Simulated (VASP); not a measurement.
# ZrSnSe4 (an interface model) in VASP: single point with PBE

Aim: the single point of ZrSnSe4 (an interface model) with PBE.

Everything below comes from runs of VASP 6.6.1. Logs are shortened: lines on timing, memory, paths and dates and some standing lists are left out, and cuts for length are marked.

### 1 The cell of the first run

The cell holds layers of an interface, 6 atoms: a = 3.792 Å, b = 3.792 Å, c = 24.540 Å, α = 90.00°, β = 90.00°, γ = 120.00°.

### 2 Single point, PBE

INCAR

```
SYSTEM = ZrSnSe4
ALGO = Normal
DIPOL = 0.5 0.5 0.500
EDIFF = 1E-6
ENCUT = 400
GGA = PE
GGA_COMPAT = .FALSE.
IDIPOL = 3
ISIF = 2
ISMEAR = 0
LASPH = .TRUE.
LCHARG = .FALSE.
LDIPOL = .TRUE.
LREAL = .FALSE.
LWAVE = .FALSE.
NBANDS = 34
NELM = 120
NELMDL = -8
PREC = Accurate
SIGMA = 0.04
```

KPOINTS

```
k-points
0
G
  12 12 1
  0 0 0
```

POSCAR

```
ZrSnSe4
1.0
    3.7916620937      0.0000000000      0.0000000000
   -1.8958310468      3.2836756957      0.0000000000
    0.0000000000      0.0000000000     24.5400000000
Se Sn Zr
4 1 1
Direct
    0.3333333333      0.6666666667      0.3077773350
    0.6666666667      0.3333333333      0.4388930679
    0.0000000000      0.0000000000      0.5628151377
    0.3333333333      0.6666666667      0.6912873477
    0.0000000000      0.0000000000      0.3732934525
    0.6666666667      0.3333333333      0.6271561531
```

Potentials or basis: VASP PAW PBE potentials, release 64 (Se, Sn_d, Zr_sv).

Launch:

```bash
> cat potpaw_PBE.64/Se/POTCAR potpaw_PBE.64/Sn_d/POTCAR potpaw_PBE.64/Zr_sv/POTCAR > POTCAR
> mpirun -np 1 vasp_std > vasp.out
```

OUTCAR:

```text
SYSTEM = ZrSnSe4
   EDIFF = 1E-6
   ENCUT = 400
   GGA = PE
   ISIF = 2
   ISMEAR = 0
   LASPH = .TRUE.
   LREAL = .FALSE.
   NELM = 120
   NELMDL = -8
   PREC = Accurate

 ion  position               nearest neighbor table
   1  0.333  0.667  0.308-   5 2.72   5 2.72   5 2.72
   2  0.667  0.333  0.439-   5 2.72   5 2.72   5 2.72
   3  0.000  0.000  0.563-   6 2.70   6 2.70   6 2.70
   4  0.333  0.667  0.691-   6 2.70   6 2.70   6 2.70
   5  0.000  0.000  0.373-   1 2.72   1 2.72   1 2.72   2 2.72   2 2.72   2 2.72
   6  0.667  0.333  0.627-   4 2.70   4 2.70   4 2.70   3 2.70   3 2.70   3 2.70

  LATTYP: Found a hexagonal cell.
 ALAT       =     3.7916620937
 C/A-ratio  =     6.4720957178

  Lattice vectors:

 A1 = (   3.7916620937,   0.0000000000,   0.0000000000)
 A2 = (  -1.8958310468,   3.2836756957,   0.0000000000)
 A3 = (   0.0000000000,   0.0000000000,  24.5400000000)

Analysis of symmetry for initial positions (statically):
=====================================================================
 Subroutine PRICEL returns:
 Original cell was already a primitive cell.

 Routine SETGRP: Setting up the symmetry group for a
 hexagonal supercell.

 Subroutine GETGRP returns: Found  6 space group operations
 (whereof  6 operations were pure point group operations)
 out of a pool of 24 trial point group operations.

The static configuration has the point symmetry C_3v.

Analysis of symmetry for dynamics (positions and initial velocities):
=====================================================================
 Subroutine PRICEL returns:
 Original cell was already a primitive cell.

 Routine SETGRP: Setting up the symmetry group for a
 hexagonal supercell.

 Subroutine GETGRP returns: Found  6 space group operations
 (whereof  6 operations were pure point group operations)
 out of a pool of 24 trial point group operations.

The dynamic configuration has the point symmetry C_3v.

 Subroutine INISYM returns: Found  6 space group operations
 (whereof  6 operations are pure point group operations),
 and found     1 'primitive' translations

----------------------------------------------------------------------------------------

                                     Primitive cell

  volume of cell :     305.5374

  direct lattice vectors                    reciprocal lattice vectors
     3.791662094  0.000000000  0.000000000     0.263736582  0.152268387  0.000000000
    -1.895831047  3.283675696  0.000000000     0.000000000  0.304536773  0.000000000
     0.000000000  0.000000000 24.540000000     0.000000000  0.000000000  0.040749796

  length of vectors
     3.791662094  3.791662094 24.540000000     0.304536773  0.304536773  0.040749796

  position of ions in fractional coordinates (direct lattice)
     0.333333333  0.666666667  0.307777335
     0.666666667  0.333333333  0.438893068
     0.000000000  0.000000000  0.562815138
     0.333333333  0.666666667  0.691287348
     0.000000000  0.000000000  0.373293453
     0.666666667  0.333333333  0.627156153

  ion indices of the primitive-cell ions
   primitive index   ion index
                 1           1
                 2           2
                 3           3
                 4           4
                 5           5
                 6           6

----------------------------------------------------------------------------------------

 KPOINTS: k-points

Automatic generation of k-mesh.
 Grid dimensions read from file:
 generate k-points for:   12   12    1

 Generating k-lattice:

  Cartesian coordinates                     Fractional coordinates (reciprocal lattice)
     0.021978048  0.012689032  0.000000000     0.083333333 -0.000000000  0.000000000
     0.000000000  0.025378064  0.000000000     0.000000000  0.083333333  0.000000000
     0.000000000  0.000000000  0.040749796     0.000000000  0.000000000  1.000000000

  Length of vectors
     0.025378064  0.025378064  0.040749796

  Shift w.r.t. Gamma in fractional coordinates (k-lattice)
     0.000000000  0.000000000  0.000000000

 Subroutine IBZKPT returns following result:
 ===========================================

 Found     19 irreducible k-points:

 Following reciprocal coordinates:
            Coordinates               Weight
  0.000000  0.000000  0.000000      1.000000
  0.083333  0.000000  0.000000      6.000000
  0.166667 -0.000000  0.000000      6.000000
  0.250000  0.000000  0.000000      6.000000
  0.333333  0.000000  0.000000      6.000000
  0.416667  0.000000  0.000000      6.000000
[... 11 lines left out ...]
  0.333333  0.250000  0.000000     12.000000
  0.333333  0.333333  0.000000      2.000000
   k-points           NKPTS =     19   k-points in BZ     NKDIM =     19   number of bands    NBANDS=     34
   number of dos      NEDOS =    301   number of ions     NIONS =      6
   total plane-waves  NPLWV = 125440
   dimension x,y,z NGX =    28 NGY =   28 NGZ =  160
   dimension x,y,z NGXF=    56 NGYF=   56 NGZF=  320
   ions per type =               4   1   1
   NGX,Y,Z   is equivalent  to a cutoff of  12.28, 12.28, 10.84 a.u.
   NGXF,Y,Z  is equivalent  to a cutoff of  24.55, 24.55, 21.68 a.u.
 SYSTEM =  ZrSnSe4
   PREC   = accura    normal or accurate (medium, high low for compatibility)
   ISTART =      0    job   : 0-new  1-cont  2-samecut
   ICHARG =      2    charge: 1-file 2-atom 10-const
   ISPIN  =      1    spin polarized calculation?
   LNONCOLLINEAR =      F non collinear calculations
   LSORBIT =      F    spin-orbit coupling
   LASPH  =      T    aspherical Exc in radial PAW
   ENCUT  =  400.0 eV  29.40 Ry    5.42 a.u.   6.18  6.18 40.02*2*pi/ulx,y,z
   NELM   =    120;   NELMIN=  2; NELMDL= -8     # of ELM steps
   EDIFF  = 0.1E-05   stopping-criterion for ELM
   LREAL  =      F    real-space projection
   EDIFFG = 0.1E-04   stopping-criterion for IOM
   NSW    =      0    number of steps for IOM
   IBRION =     -1    ionic relax: 0-MD 1-quasi-New 2-CG
   NFREE  =      0    steps in history (QN), initial steepest desc. (CG)
   ISIF   =      2    stress and relaxation
   ISYM   =      2    0-nonsym 1-usesym 2-fastsym
   POTIM  = 0.5000    time-step for ionic-motion
   TEBEG  =    0.0;   TEEND  =   0.0 temperature during run
   PSTRESS=    0.0 pullay stress
   NELECT =      50.0000    total number of electrons
   NUPDOWN=      -1.0000    fix difference up-down
   EMIN   =  10.00;   EMAX   =-10.00  energy-range for DOS
   EFERMI =   0.00;   METHOD = LEGACY
   ISMEAR =     0;   SIGMA  =   0.04  broadening in eV -4-tet -1-fermi 0-gaus
   EFERMI_NEDOS =   21; number of points for ismear=-14 and -15
   IALGO  =     38    algorithm
   IMIX   =      4    mixing-type and parameters
     AMIX     =   0.40;   BMIX     =  1.00
     AMIX_MAG =   1.60;   BMIX_MAG =  1.00
  volume/ion in A,a.u.               =      50.92       343.64
  Fermi-wavevector in a.u.,A,eV,Ry     =   0.895454  1.692163 10.909670  0.801838
  Thomas-Fermi vector in A             =   2.017788
   LORBIT       =      0    0 simple, 1 ext, 2 COOP (PROOUT), +10 PAW based schemes
   GGA     = PE    functional components
   LHFCALC =     F    Hartree Fock is set to
   AEXX    =    0.0000 exact exchange contribution
   IVDW    =     0    specifies the selected vdW correction
   LEPSILON=     F    determine dielectric tensor
   LRPA    =     F    only Hartree local field effects (RPA)
 non-spin polarized calculation
 Gauss-broadening in eV      SIGMA  =   0.04
  energy-cutoff  :      400.00
  volume of cell :      305.54
 maximum number of plane-waves:      5580
 NGX is ok and might be reduce to    28
   NGX = 13   NGY = 13   NGZ = 81

 dipolmoment           0.000000      0.000000      0.000705 electrons x Angstroem

 number of electron      49.9999983 magnetization

 dipolmoment           0.000000      0.000000     -0.006889 electrons x Angstroem

 Free energy of the ion-electron system (eV)
  ---------------------------------------------------
  ext. energy  EPLUGINS =         0.00000000
  ---------------------------------------------------
  free energy    TOTEN  =       -31.39021772 eV

  energy without entropy =      -31.39021772  energy(sigma->0) =      -31.39021772

 E-fermi :  -0.4482     XC(G=0):  -5.2084

 val. band max:       -0.6537150026   @ k =   0.0000   0.0000   0.0000
 cond. band min:      -0.2707594056   @ k =   0.5000   0.0000   0.0000
 fundamental gap:      0.3829555970
 Fermi energy:        -0.4481673428

 k-point     1 :       0.0000    0.0000    0.0000
  band No.  band energies     occupation
      1     -50.0726      2.00000
      2     -28.1138      2.00000
      3     -28.0058      2.00000
      4     -28.0058      2.00000
      5     -22.0427      2.00000
      6     -22.0427      2.00000
[... 26 lines left out ...]
     33       3.8632      0.00000
     34       3.8708      0.00000

 k-point     2 :       0.0833    0.0000    0.0000
  band No.  band energies     occupation
      1     -50.0718      2.00000
      2     -28.1109      2.00000
      3     -28.0181      2.00000
      4     -28.0084      2.00000
      5     -22.0453      2.00000
      6     -22.0397      2.00000
[... 26 lines left out ...]
     33       3.8073      0.00000
     34       3.9849      0.00000

 k-point     3 :       0.1667   -0.0000    0.0000
  band No.  band energies     occupation
      1     -50.0696      2.00000
      2     -28.1032      2.00000
      3     -28.0517      2.00000
      4     -28.0157      2.00000
      5     -22.0533      2.00000
      6     -22.0321      2.00000
[... 26 lines left out ...]
     33       4.1895      0.00000
     34       4.3610      0.00000
[... 519 lines left out ...]
 k-point    18 :       0.3333    0.2500    0.0000
  band No.  band energies     occupation
      1     -50.0595      2.00000
      2     -28.1532      2.00000
      3     -28.1001      2.00000
      4     -28.0665      2.00000
      5     -22.0680      2.00000
      6     -22.0400      2.00000
[... 26 lines left out ...]
     33       4.5557      0.00000
     34       5.5295      0.00000

 k-point    19 :       0.3333    0.3333    0.0000
  band No.  band energies     occupation
      1     -50.0591      2.00000
      2     -28.1304      2.00000
      3     -28.1301      2.00000
      4     -28.0653      2.00000
      5     -22.0544      2.00000
      6     -22.0544      2.00000
[... 26 lines left out ...]
     33       4.4938      0.00000
     34       5.7905      0.00000

------------------------ aborting loop because EDIFF is reached ----------------------------------------

 vacuum level on the upper side and lower side of the slab       (xc-potential included)        -0.062         0.011

  FORCE on cell =-STRESS in cart. coord.  units (eV):
  Direction    XX          YY          ZZ          XY          YZ          ZX
  --------------------------------------------------------------------------------------
  -------------------------------------------------------------------------------------
  Total        1.8542515      1.8542515      1.3590923      0.0000000      0.0000000      0.0000000
  in kB        9.7233246      9.7233246      7.1268086      0.0000000      0.0000000      0.0000000
  external PRESSURE =       8.8578192 kB  Pullay stress =       0.0000000 kB

 VOLUME and BASIS-vectors are now :
 -----------------------------------------------------------------------------
  energy-cutoff  :      400.00
  volume of cell :      305.54
      direct lattice vectors                 reciprocal lattice vectors
     3.791662094  0.000000000  0.000000000     0.263736582  0.152268387  0.000000000
    -1.895831047  3.283675696  0.000000000     0.000000000  0.304536773  0.000000000
     0.000000000  0.000000000 24.540000000     0.000000000  0.000000000  0.040749796

 POSITION                                       TOTAL-FORCE (eV/Angst)
 -----------------------------------------------------------------------------------
     -0.00000      2.18912      7.55286         0.000000      0.000000     -0.127384
      1.89583      1.09456     10.77044         0.000000     -0.000000      0.020358
      0.00000      0.00000     13.81148         0.000000      0.000000      0.003951
     -0.00000      2.18912     16.96419        -0.000000     -0.000000      0.118523
      0.00000      0.00000      9.16062        -0.000000      0.000000     -0.056085
      1.89583      1.09456     15.39041        -0.000000      0.000000      0.040637
 -----------------------------------------------------------------------------------
    total drift:                               -0.000000      0.000000     -0.000420

  FREE ENERGIE OF THE ION-ELECTRON SYSTEM (eV)
  ---------------------------------------------------
  free  energy   TOTEN  =       -31.3902177188 eV

  energy  without entropy=      -31.3902177188  energy(sigma->0) =      -31.39021772

 vacuum level on the upper side and lower side of the slab         4.947         5.017
```

Wall time 5.2 min (1 thread of Intel Xeon (Emerald Rapids), shared host); peak memory 0.42 GiB.

What came out:

```
Free energy            : -31.3902 eV
Largest force          : 0.127 eV/Å
Band gap on the k mesh : 0.38 eV (least direct gap 0.94 eV)
```

Forces on the atoms (eV/Å):
```
Se   0.000  0.000 -0.127
Se   0.000  0.000  0.020
Se   0.000  0.000  0.004
Se   0.000  0.000  0.119
Sn   0.000  0.000 -0.056
Zr   0.000  0.000  0.041
```

Levels at points of the mesh, in eV from the valence-band top:
```tsv
k point	band 22	band 23	band 24	band 25	band 26	band 27	band 28	band 29
(0.00, 0.00, 0.00)	-0.26	-0.26	0.00	0.00	1.14	1.14	1.48	1.93
(0.50, 0.00, 0.00)	-1.55	-1.08	-0.94	-0.56	0.38	0.69	2.62	2.97
```

Caveat: semilocal functionals underestimate gaps, and a narrow one can read as zero; spin-orbit coupling is left out, which moves the levels of the heavy elements.
